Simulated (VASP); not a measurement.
Input of a VASP 6.6.1 run:

The input INCAR:

```
ALGO     = Normal         # electronic algorithm
EDIFF    = 1E-6           # SCF threshold, eV
ENCUT    = 520            # plane-wave cutoff, eV
ISIF     = 2              # what is computed and relaxed
ISMEAR   = 0              # smearing method
LASPH    = True           # aspherical terms in the spheres
LCHARG   = True           # write CHGCAR
LELF     = True           # ELF
LREAL    = False          # projectors in reciprocal space
LVHAR    = True         
LWAVE    = False          # write WAVECAR
NBANDS   = 26             # bands
NELM     = 100            # most SCF steps
PREC     = Accurate       # precision mode
SIGMA    = 0.05           # smearing width, eV
```

KPOINTS

```
k-points
0
Gamma
  12 12 6
```

File POSCAR:

```
GaN
1.0
    3.1799996605      0.0000000000      0.0000000000
   -1.5899998303      2.7539604900      0.0000000000
    0.0000000000      0.0000000000      5.1660000000
Ga N
2 2
Direct
    0.4512578742      0.6666666667      0.0000000000
    0.7845912076      0.3333333333      0.5000000000
    0.3333333333      0.6666666667      0.3750000000
    0.6666666667      0.3333333333      0.8750000000
```

Potentials or basis: VASP PAW LDA potentials, release 64 (Ga_d, N).

Command:

```sh
$ cat potpaw_LDA.64/Ga_d/POTCAR potpaw_LDA.64/N/POTCAR > POTCAR
$ mpirun -np 1 vasp_std > vasp.out
```

Question: Estimate the largest force.

Answer: 7.070 eV/Å.

Question: Predict the pressure.

Answer: 12.3 GPa.

Forces on the atoms (eV/Å):
```
Ga  -5.726  3.311  2.284
Ga  -5.726 -3.311  2.284
N    5.726  3.460 -2.284
N    5.726 -3.460 -2.284
```

Caveat: the cell differs from its parent crystal (all Ga atoms moved +0.375 Å, as atom 1 along Cartesian [1 0 0]); forces of over 1 eV/Å act on the atoms, so gaps and moduli don't describe the material at rest.

The LDA single point behind this (4 atoms in its input) took 2.6 min of wall time on one MPI rank of Intel Xeon Platinum 8259CL (Skylake/Cascade Lake). The host was shared, so the time is rough.
